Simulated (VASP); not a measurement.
Here is a VASP 6.6.1 calculation.

Contents of INCAR:

```
SYSTEM = Ga3W
ALGO = Normal
EDIFF = 1E-6
ENCUT = 500
GGA = PE
GGA_COMPAT = .False.
ISIF = 2
ISMEAR = 0
LASPH = .True.
LCHARG = .False.
LREAL = .False.
LWAVE = .False.
NBANDS = 34
NELM = 120
PREC = Accurate
SIGMA = 0.1
```

File KPOINTS:

```
k-points
0
Gamma
  4 4 4
  0 0 0
```

POSCAR

```
Ga3W
1.0
    4.0651971057      0.0000000000      0.0000000000
    0.0000000000      4.0651971057      0.0000000000
    0.0000000000      0.0000000000      4.0651971057
Ga W
3 1
Direct
    0.0000000000      0.5000000000      0.5000000000
    0.5000000000      0.0000000000      0.5000000000
    0.5000000000      0.5000000000      0.0000000000
    0.0000000000      0.0000000000      0.0000000000
```

Potentials or basis: VASP PAW PBE potentials, release 64 (Ga_d, W_sv).

Command:

```bash
$ cat potpaw_PBE.64/Ga_d/POTCAR potpaw_PBE.64/W_sv/POTCAR > POTCAR
$ mpirun -np 1 vasp_std > vasp.out
```

(1) What does it give for the band gap on the k mesh?

(2) Estimate the pressure.

Answers

(1) zero (an odd number of electrons rules out a gap without spin polarisation).

(2) -6.7 GPa.

Caveat: the k points lie up to 0.39 Å⁻¹ apart, too coarse for converged energies and pressures of a metal; spin-orbit coupling is left out, which moves the levels of the heavy elements.

The PBE single point behind this (4 atoms in its input) took 42 s (wall time) on one MPI rank of Intel Xeon 8259CL. The host was shared with other jobs.
